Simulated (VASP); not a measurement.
Write the native input for VASP 6.6.1 that does the following.

* Task: relaxation of cell and atoms
* Functional: PBEsol
* Potentials or basis: VASP PAW PBE potentials, release 64 (V_sv, N)
* Cutoff: 600 eV
* k mesh: 12 × 12 × 6
* Occupations: gaussian, width 0.1 eV
* Spin: no spin polarisation
* Dipole correction: no
* Further INCAR settings: ALGO = Normal; EDIFF = 1e-07; IBRION = 2; EDIFFG = -0.005; NSW = 100; ISIF = 3

The structure of V2N3 lies in POSCAR:

```
V2N3
1.0
    2.7803734928      0.0000000000      0.0000000000
   -1.3901867464      2.4078740768      0.0000000000
    0.0000000000      0.0000000000      6.1979242968
V N
2 3
Direct
    0.6666666667      0.3333333333      0.3020533532
    0.3333333333      0.6666666667      0.6979466468
    0.0000000000      0.0000000000      0.5000000000
    0.0000000000      0.0000000000      0.1074274127
    0.0000000000      0.0000000000      0.8925725873
```

These files were run (other wordings do the same):

INCAR

```
PREC = Accurate ; ENCUT = 600
EDIFF = 1E-7 ; ISMEAR = 0
SIGMA = 0.1 ; LREAL = F
LASPH = T ; NELM = 60
ALGO = Normal ; ISIF = 3
LWAVE = F ; LCHARG = F
GGA = PS ; IBRION = 2
NSW = 100 ; EDIFFG = -0.005
```

KPOINTS

```
Automatic mesh
0
Gamma
  12 12 6
```

Potentials or basis: VASP PAW PBE potentials, release 64 (V_sv, N).

The run is started by

```sh
$ cat potpaw_PBE.64/V_sv/POTCAR potpaw_PBE.64/N/POTCAR > POTCAR
$ mpirun -np 1 vasp_std > vasp.out
```

Results of the run:

- Relaxed volume: 8.30 Å³/atom
- Relaxed cell: a = 2.781 Å, b = 2.781 Å, c = 6.201 Å, α = 90.00°, β = 90.00°, γ = 120.00°
- Space group after relaxing (to 0.1 Å): P-3m1 (No. 164)
- Energy gained by relaxing: 0.0 meV/atom
- Ionic steps: 3
- Pressure after relaxing: 0.0 GPa
- Largest force after relaxing: 0.003 eV/Å
- Band gap on the k mesh: zero (an odd number of electrons rules out a gap without spin polarisation)

Caveat: the PAW data sets were made with another functional, which shifts forces and pressure a little; the run has no spin polarisation.

Wall time 110 s on 1 thread of Intel(R) Xeon(R) 6975P-C (Granite Rapids), with other jobs on the host, peak memory 0.25 GiB.
